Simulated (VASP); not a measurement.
# NiO2 (P-3m1) in VASP: further runs, part 2 of 2

VASP 6.6.1. Earlier steps stand in the parts before.

### Step 4. Single point, PBEsol, collinear spin, ferromagnetic start

This run uses another cell than the first one, of 10.23 Å³/atom.

File INCAR:

```
SYSTEM = NiO2
  PREC = Accurate
  ENCUT = 700
  EDIFF = 1E-6
  ISMEAR = -1
  SIGMA = 0.05
  LREAL = .FALSE.
  LASPH = .TRUE.
  NELM = 200
  ALGO = Normal
  ISIF = 2
  LWAVE = .FALSE.
  LCHARG = .FALSE.
  ISPIN = 2
  MAGMOM = 1 0 0
  LORBIT = 11
  LMAXMIX = 4
  GGA = PS
  NBANDS = 26
  GGA_COMPAT = .FALSE.
```

File KPOINTS:

```
Automatic mesh
0
G
  11 11 6
  0 0 0
```

File POSCAR:

```
NiO2
1.0
    2.7799975281      0.0000000000      0.0000000000
   -1.3899987641      2.4075484819      0.0000000000
    0.0000000000      0.0000000000      4.5872769453
Ni O
1 2
Direct
    0.0000000000      0.0000000000      0.5000000000
    0.3333333333      0.6666666667      0.2939610000
    0.6666666667      0.3333333333      0.7060390000
```

Potentials or basis: VASP PAW PBE potentials, release 64 (Ni_sv_GW, O).

On the command line:

```console
$ cat potpaw_PBE.64/Ni_sv_GW/POTCAR potpaw_PBE.64/O/POTCAR > POTCAR
$ mpirun -np 1 vasp_std > vasp.out
```

OUTCAR:

```text
SYSTEM = NiO2
   PREC = Accurate
   ENCUT = 700
   EDIFF = 1E-6
   ISMEAR = -1
   LREAL = .FALSE.
   LASPH = .TRUE.
   NELM = 200
   ISIF = 2
   ISPIN = 2
   LORBIT = 11
   GGA = PS

 ion  position               nearest neighbor table
   1  0.000  0.000  0.500-   2 1.86   3 1.86   3 1.86   2 1.86   3 1.86   2 1.86
   2  0.333  0.667  0.294-   1 1.86   1 1.86   1 1.86
   3  0.667  0.333  0.706-   1 1.86   1 1.86   1 1.86

  LATTYP: Found a hexagonal cell.
 ALAT       =     2.7799975281
 C/A-ratio  =     1.6501010878

  Lattice vectors:

 A1 = (   2.7799975281,   0.0000000000,   0.0000000000)
 A2 = (  -1.3899987641,   2.4075484819,   0.0000000000)
 A3 = (   0.0000000000,   0.0000000000,   4.5872769453)

Analysis of symmetry for initial positions (statically):
=====================================================================
 Subroutine PRICEL returns:
 Original cell was already a primitive cell.
[... 1595 lines left out ...]

  FORCE on cell =-STRESS in cart. coord.  units (eV):
  Direction    XX          YY          ZZ          XY          YZ          ZX
  --------------------------------------------------------------------------------------
  -------------------------------------------------------------------------------------
  Total       -0.0360170     -0.0360170     -0.3710445      0.0000000     -0.0000000     -0.0000000
  in kB       -1.8795034     -1.8795034    -19.3625349      0.0000000     -0.0000000     -0.0000000
  external PRESSURE =      -7.7071806 kB  Pullay stress =       0.0000000 kB

 VOLUME and BASIS-vectors are now :
 -----------------------------------------------------------------------------
  energy-cutoff  :      700.00
  volume of cell :       30.70
      direct lattice vectors                 reciprocal lattice vectors
     2.779997528  0.000000000  0.000000000     0.359712550  0.207680138  0.000000000
    -1.389998764  2.407548482  0.000000000     0.000000000  0.415360275  0.000000000
     0.000000000  0.000000000  4.587276945     0.000000000  0.000000000  0.217994251

 POSITION                                       TOTAL-FORCE (eV/Angst)
 -----------------------------------------------------------------------------------
      0.00000      0.00000      2.29364         0.000000     -0.000000     -0.000000
     -0.00000      1.60503      1.34848        -0.000000     -0.000000      0.164586
      1.39000      0.80252      3.23880         0.000000      0.000000     -0.164586
 -----------------------------------------------------------------------------------
    total drift:                               -0.000000      0.000000      0.000000

  FREE ENERGIE OF THE ION-ELECTRON SYSTEM (eV)
  ---------------------------------------------------
  free  energy   TOTEN  =       -19.7798462590 eV

  energy  without entropy=      -19.7798407016  energy(sigma->0) =      -19.77984348

 total charge

# of ion       s       p       d       f       tot
--------------------------------------------------
    1        2.242   6.481   7.640   0.030  16.393
    2        1.584   3.325   0.000   0.000   4.909
    3        1.584   3.325   0.000   0.000   4.909
--------------------------------------------------
tot          5.409  13.132   7.640   0.030  26.211

 magnetization (x)

# of ion       s       p       d       f       tot
--------------------------------------------------
    1        0.000   0.000  -0.000  -0.000  -0.000
    2       -0.000   0.000   0.000   0.000   0.000
    3       -0.000   0.000   0.000   0.000   0.000
--------------------------------------------------
tot         -0.000   0.000  -0.000  -0.000  -0.000
```

OSZICAR:

```text
N       E                     dE             d eps       ncg     rms          rms(c)
DAV:   1     0.339313406273E+03    0.33931E+03   -0.21000E+04 14034   0.420E+03
DAV:   2    -0.887306847521E+01   -0.34819E+03   -0.32564E+03 13604   0.865E+02
DAV:   3    -0.328021544567E+02   -0.23929E+02   -0.23406E+02 14322   0.354E+02
DAV:   4    -0.335842981901E+02   -0.78214E+00   -0.77828E+00 14088   0.513E+01
DAV:   5    -0.336050610394E+02   -0.20763E-01   -0.20756E-01 13704   0.467E+00    0.302E+01
DAV:   6    -0.405849033508E+02   -0.69798E+01   -0.21624E+02 12144   0.635E+02    0.372E+01
DAV:   7    -0.197702279007E+02    0.20815E+02   -0.64389E+01 12782   0.544E+02    0.576E+00
DAV:   8    -0.198144729246E+02   -0.44245E-01   -0.27999E+00 13840   0.334E+01    0.291E+00
DAV:   9    -0.197797722319E+02    0.34701E-01   -0.82027E-02 14676   0.915E+00    0.916E-01
DAV:  10    -0.197795849196E+02    0.18731E-03   -0.65550E-03 13420   0.198E+00    0.240E-01
DAV:  11    -0.197799114884E+02   -0.32657E-03   -0.65379E-04 13632   0.504E-01    0.122E-01
DAV:  12    -0.197798253948E+02    0.86094E-04   -0.52734E-04 15280   0.121E+00    0.356E-02
DAV:  13    -0.197798428735E+02   -0.17479E-04   -0.43941E-05 13150   0.215E-01    0.125E-02
DAV:  14    -0.197798456987E+02   -0.28252E-05   -0.30292E-06 11072   0.630E-02    0.428E-03
DAV:  15    -0.197798462590E+02   -0.56024E-06   -0.34402E-07  7866   0.185E-02
   1 F= -.19779846E+02 E0= -.19779843E+02  d E =-.555732E-05  mag=    -0.0000
```

stdout:

```text
POSCAR found type information on POSCAR NiO
 POSCAR found :  2 types and       3 ions
 scaLAPACK will be used
 -----------------------------------------------------------------------------
|                                                                             |
|                                                                             |
|     You enforced a specific xc type in the INCAR file but a different       |
|     I HOPE YOU KNOW WHAT YOU ARE DOING!                                     |
|                                                                             |
 -----------------------------------------------------------------------------

 LDA part: xc-table for (Slater+PW92), standard interpolation
 POSCAR, INCAR and KPOINTS ok, starting setup
 FFT: planning ... GRIDC
 FFT: planning ... GRID_SOFT
 FFT: planning ... GRID
 WAVECAR not read
 entering main loop
```

It took 3 min on 1 thread of Intel Xeon Platinum 8259CL at 2.50GHz (Skylake/Cascade Lake), shared host; peak memory 0.3 GiB.

What came out:

* Free energy: -19.7798 eV
* Pressure: -0.8 GPa
* Largest force: 0.165 eV/Å
* Band gap on the k mesh: 0.90 eV (least direct gap 1.18 eV)
* Net moment: 0.00 μB per cell
* Valence electrons inside the program's atomic spheres: Ni 16.39; O 4.91

Forces on the atoms (eV/Å):
```
Ni   0.000  0.000  0.000
O    0.000  0.000  0.165
O    0.000  0.000 -0.165
```

Levels at points of the mesh, in eV from the valence-band top:
Spin up:
```csv
k point,band 12,band 13,band 14,band 15,band 16,band 17,band 18,band 19
"(0.00, 0.00, 0.00)",-1.14,-1.14,-0.81,-0.43,2.23,2.23,7.70,10.99
"(0.00, 0.00, 0.50)",-2.17,-1.18,-1.18,-0.10,2.27,2.27,9.84,9.92
```
Spin down:
```csv
k point,band 12,band 13,band 14,band 15,band 16,band 17,band 18,band 19
"(0.00, 0.00, 0.00)",-1.14,-1.14,-0.81,-0.43,2.23,2.23,7.70,10.99
"(0.00, 0.00, 0.50)",-2.17,-1.18,-1.18,-0.10,2.27,2.27,9.84,9.92
```

Caveat: the moments typed at the start vanished in this run; the PAW data sets were made with another functional, which shifts forces and pressure a little.

### Step 5. Single point, PBEsol, collinear spin, ferromagnetic start

This run uses another cell than the first one, of 9.82 Å³/atom.

File INCAR:

```
SYSTEM = NiO2
PREC = Accurate
ENCUT = 700
EDIFF = 1E-6
ISMEAR = -1
SIGMA = 0.05
LREAL = .False.
LASPH = .True.
NELM = 200
ALGO = Normal
ISIF = 2
LWAVE = .False.
LCHARG = .False.
ISPIN = 2
MAGMOM = 1 0 0
LORBIT = 11
LMAXMIX = 4
GGA = PS
NBANDS = 26
GGA_COMPAT = .False.
```

File KPOINTS:

```
regular mesh
0
Gamma
  11 11 6
  0 0 0
```

File POSCAR:

```
NiO2
1.0
    2.7416478363      0.0000000000      0.0000000000
   -1.3708239181      2.3743366745      0.0000000000
    0.0000000000      0.0000000000      4.5239960771
Ni O
1 2
Direct
    0.0000000000      0.0000000000      0.5000000000
    0.3333333333      0.6666666667      0.2939610000
    0.6666666667      0.3333333333      0.7060390000
```

On the command line:

```console
$ cat potpaw_PBE.64/Ni_sv_GW/POTCAR potpaw_PBE.64/O/POTCAR > POTCAR
$ mpirun -np 1 vasp_std > vasp.out
```

Wall time 86 s (1 thread of Intel Xeon 6975P-C (Granite Rapids), shared host); peak memory 0.3 GiB.

The run converged. Its results:

| Item | Value |
| --- | --- |
| Free energy | -19.7433 eV |
| Pressure | 8.6 GPa |
| Largest force | 0.452 eV/Å |
| Band gap on the k mesh | 0.95 eV (least direct gap 1.25 eV) |
| Net moment | 0.00 μB per cell |
| Valence electrons inside the program's atomic spheres | Ni 16.46; O 4.94 |

Forces in eV/Å, atoms in the order of the input:
```
Ni   0.000  0.000  0.000
O    0.000  0.000 -0.452
O    0.000  0.000  0.452
```

Stress tensor (GPa, compression positive):
```
10.60  0.00  0.00
 0.00 10.60  0.00
 0.00  0.00  4.66
```

Levels at points of the mesh, in eV from the valence-band top:
Spin up:
```
           k point  band 13  band 14  band 15  band 16  band 17  band 18
(0.00, 0.00, 0.00)    -1.21    -0.90    -0.46     2.34     2.34     8.01
(0.00, 0.00, 0.50)    -1.25    -1.25    -0.09     2.39     2.39    10.17
```
Spin down:
| k point | band 13 | band 14 | band 15 | band 16 | band 17 | band 18 |
| --- | --- | --- | --- | --- | --- | --- |
| (0.00, 0.00, 0.00) | -1.21 | -0.90 | -0.46 | 2.34 | 2.34 | 8.01 |
| (0.00, 0.00, 0.50) | -1.25 | -1.25 | -0.09 | 2.39 | 2.39 | 10.17 |

Caveat: the stress differs along the axes, from 5 to 11 GPa; the moments typed at the start vanished in this run; the PAW data sets were made with another functional, which shifts forces and pressure a little. A k mesh can miss the band edges.

### Step 6. The runs side by side

```tsv
cell	gap on the mesh (eV)	pressure (GPa)	moment (μB)	largest force (eV/Å)
a = 2.799, b = 2.799, c = 4.618 Å, angles 90.0, 90.0, 120.0°, 3 atoms	0.88	-4.7	0.00	0.44
a = 2.817, b = 2.817, c = 4.649 Å, angles 90.0, 90.0, 120.0°, 3 atoms	0.86	-8.2	0.00	0.68
a = 2.780, b = 2.780, c = 4.587 Å, angles 90.0, 90.0, 120.0°, 3 atoms	0.90	-0.8	0.00	0.16
a = 2.742, b = 2.742, c = 4.524 Å, angles 90.0, 90.0, 120.0°, 3 atoms	0.95	8.6	0.00	0.45
```

Alike in all rows: task single point; level PBEsol; potentials or basis VASP PAW PBE potentials, release 64 (Ni_sv_GW, O); spin collinear, ferromagnetic start; k mesh 11 × 11 × 6; cutoff (eV) 700; smearing fermi-dirac 0.05 eV.

Caveats: the moments typed at the start vanished in this run; the PAW data sets were made with another functional, which shifts forces and pressure a little; the cell stands under tension (at least some runs); the stress differs along the axes, from 5 to 11 GPa (at least some runs).

Absolute energies hang on the potentials; compare differences alone.
